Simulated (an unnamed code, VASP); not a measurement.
# Two plane-wave programs on LiCl

Contents of INCAR:

```
PREC = Accurate
ENCUT = 600
EDIFF = 1E-6
ISMEAR = 0
SIGMA = 0.02
LREAL = False
LASPH = True
NELM = 60
ALGO = Normal
ISIF = 3
LWAVE = False
LCHARG = False
GGA = PE
IBRION = 2
NSW = 100
EDIFFG = -0.01
```

The input KPOINTS:

```
regular mesh
0
Gamma
  8 8 6
```

File POSCAR:

```
LiCl
1.0
    3.4390851215      0.0000000000      0.0000000000
    0.0000000000      3.4390851215      0.0000000000
    0.0000000000      0.0000000000      4.7583349766
Li Cl
1 1
Direct
    0.0000000000      0.0000000000      0.0000000000
    0.5000000000      0.5000000000      0.0000000000
```

Input for the unnamed code:

```yaml
crystal:
  lattice:
    - [3.4390851215, 0.0, 0.0]
    - [0.0, 3.4390851215, 0.0]
    - [0.0, 0.0, 4.7583349766]
  atoms:
    - { symbol: Li, position: [0.0, 0.0, 0.0] }
    - { symbol: Cl, position: [0.5, 0.5, 0.0] }
basis:
  ecutwfc: 420
kpoints:
  mp_grid: { grid: [8, 8, 6] }
hamiltonian:
  xc: pbe
scf:
  occupations: { method: gaussian, width: 0.02 }
output:
  forces: true
  stress: true
  eigenvalues: true
relax:
  adjacent_minimum: "off"
  f_tol: 0.01
  max_steps: 80
  cell: { stress_tol: 0.05 }
```

Change from the starting cell: ordered vacancies on the cation sites of cuprite (Cmme, No. 67).

Alike in both runs: task relaxation of cell and atoms; functional PBE; k mesh 8 × 8 × 6; occupations gaussian, width 0.02 eV; no spin polarisation.

|  | VASP | unnamed code |
| --- | --- | --- |
| version | VASP 6.6.1 | unnamed code |
| potentials or method | VASP PAW PBE potentials, release 64 (Li_sv, Cl) | scalar-relativistic, plane waves, PAW |
| plane-wave cutoff (eV) | 600 | 420 |
| valence electrons in the cell | 10 | 10 |

```csv
,VASP,unnamed code,unnamed code less VASP
"gap on the k mesh at the Fermi level, each at its own relaxed structure (eV)",4.86,4.84,-0.020
relaxed volume (Å³/atom),28.61,31.14,+2.539
relaxed length of the cell vector where the two differ most in proportion (Å),4.868,5.286,+0.4180
```

One of these differences is far larger than is usual between the two programs; its cause wasn't traced.

Noted on VASP's run: the cutoff is under 1.25 times that of the potentials, so the pressure is a little rough.

Time and hardware:

|  | unnamed code | VASP |
| --- | --- | --- |
| wall time | 15 s | not given |
| run on | 1 thread | 1 core |
| processor | Arm Neoverse V1 | Intel Xeon 6975P-C (Granite Rapids) |
| launch command | `dft run input.yaml --threads 1 --pin off --max-ram 2048MiB --backend cpu --events-out ev --progress --plain --runs-dir out` | `mpirun -np 1 vasp_std > vasp.out` |

Each time is that of a single run on a host shared with other jobs, which can slow it. The unnamed code's time covers its whole relaxation, of 7 steps. The unnamed code was a development build.
